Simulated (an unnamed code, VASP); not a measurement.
Two plane-wave programs on WS2

Contents of INCAR:

```
SYSTEM = WS2
ALGO = Normal ; EDIFF = 1E-6
ENCUT = 500 ; GGA = PS
GGA_COMPAT = .FALSE. ; ISIF = 2
ISMEAR = 0 ; IVDW = 12
LASPH = .TRUE. ; LCHARG = .FALSE.
LREAL = .FALSE. ; LWAVE = .FALSE.
NBANDS = 20 ; NELM = 120
PREC = Accurate ; SIGMA = 0.05
```

File KPOINTS:

```
k-points
0
G
  12 12 2
  0 0 0
```

The input POSCAR:

```
WS2
1.0
    3.2020365102      0.0000000000      0.0000000000
   -1.6010182551      2.7730449616      0.0000000000
    0.0000000000      0.0000000000     17.3609741392
W S
1 2
Direct
    0.3307549324      0.6615098648      0.0000000000
    0.6740592623      0.3481185245      0.9071511715
    0.6740592623      0.3481185245      0.0928488285
```

Input for the unnamed code:

```yaml
crystal:
  lattice:
    - [3.2020365102, 0.0, 0.0]
    - [-1.6010182551, 2.7730449616, 0.0]
    - [0.0, 0.0, 17.3609741392]
  atoms:
    - { symbol: W, position: [0.3307549324, 0.6615098648, 0.0] }
    - { symbol: S, position: [0.6740592623, 0.3481185245, 0.9071511715] }
    - { symbol: S, position: [0.6740592623, 0.3481185245, 0.0928488285] }
basis:
  ecutwfc: 420
kpoints:
  mp_grid: { grid: [12, 12, 2] }
hamiltonian:
  xc: pbesol
  pseudopotentials: { kind: paw, paw: { folder: soft_1 } }
  dispersion: d3bj
scf:
  occupations: { method: gaussian, width: 0.05 }
output:
  forces: true
  stress: true
  eigenvalues: true
```

Change from the starting cell: mode 7 frozen in at +0.040 Å, equal normal strain along x, y and z +0.0250.

Alike in both runs: task single point; functional PBEsol; dispersion D3(BJ); k mesh 12 × 12 × 2; occupations gaussian, width 0.05 eV; no spin polarisation.

```csv
,VASP,unnamed code
version,VASP 6.6.1,unnamed code
potentials or method,"VASP PAW PBE potentials, release 64 (W_sv, S)","scalar-relativistic, plane waves, PAW"
plane-wave cutoff (eV),500,420
valence electrons in the cell,26,26
```

The unnamed code gave:

```
gap on the k mesh at the Fermi level (eV) : 1.82
least direct gap on the mesh (eV)         : 1.84
rms of the force components (eV/Å)        : 0.705
```

Task: Which values does VASP return?

Result: gap on the k mesh at the Fermi level (eV): 1.82; least direct gap on the mesh (eV): 1.84; rms of the force components (eV/Å): 0.698.

VASP's potentials were made for PBE, not for PBEsol, and the unnamed code warns of the same on its side. Atom by atom the forces differ by 0.009 eV/Å (rms over components).

Neither program's run includes spin-orbit coupling.

Run times:

- unnamed code: 7 s of wall time on 1 thread of an AMD EPYC 9R45 (Zen 5), started by `dft run input.yaml --threads 1 --pin off --max-ram 2048MiB --backend cpu --events-out ev --progress --plain --runs-dir out`.

Each run was timed once on a shared host, so it is rough. A time includes anything else that the run computed. The unnamed code was a development build. These times show the scale of the cost.
